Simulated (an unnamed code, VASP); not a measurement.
## BaF2 in VASP and in the unnamed code

```xyz
3
Lattice="0.0000 3.1000 3.1000 3.1000 0.0000 3.1000 3.1000 3.1000 0.0000" Properties=species:S:1:pos:R:3 pbc="T T T"
Ba    0.0000    0.0000    0.0000
F     1.5500    1.5500    1.5500
F     4.6501    4.6501    4.6501
```

Alike in both runs: functional PBE; k mesh 7 × 7 × 7; occupations fermi-dirac, width 0.02 eV; no spin polarisation.

The unnamed code relaxed the structure, and its values are those at the end. VASP's run is a single point on that final structure, the one shown.

```csv
,VASP,unnamed code
version,VASP 6.6.1,unnamed code
potentials or method,"VASP PAW PBE potentials, release 64 (Ba_sv, F_h)","plane-wave PAW, scalar-relativistic"
plane-wave cutoff (eV),1350,420
valence electrons in the cell,24,24
```

```tsv
	VASP	unnamed code	unnamed code less VASP
gap on the k mesh at the Fermi level (eV)	6.79	6.85	+0.061
pressure (GPa)	2.2	1.3	-0.96
```

The unnamed code's warnings: stress scf threshold loose.

Spin-orbit coupling is off throughout.

Cost of the runs:

|  | VASP | unnamed code |
| --- | --- | --- |
| wall time | not given | 4 s |
| run on | 1 core | 1 thread |
| processor | Intel Xeon Platinum 8259CL (Skylake/Cascade Lake) | Arm Neoverse V1 |
| launch command | `mpirun -np 1 vasp_std > vasp.out` | `dft run input.yaml --threads 1 --pin off --max-ram 3072MiB --backend cpu --events-out ev --progress --plain --runs-dir out` |

Each time is that of a single run on a shared host, so it is rough. The unnamed code's time covers its whole relaxation. The unnamed code was a development build.
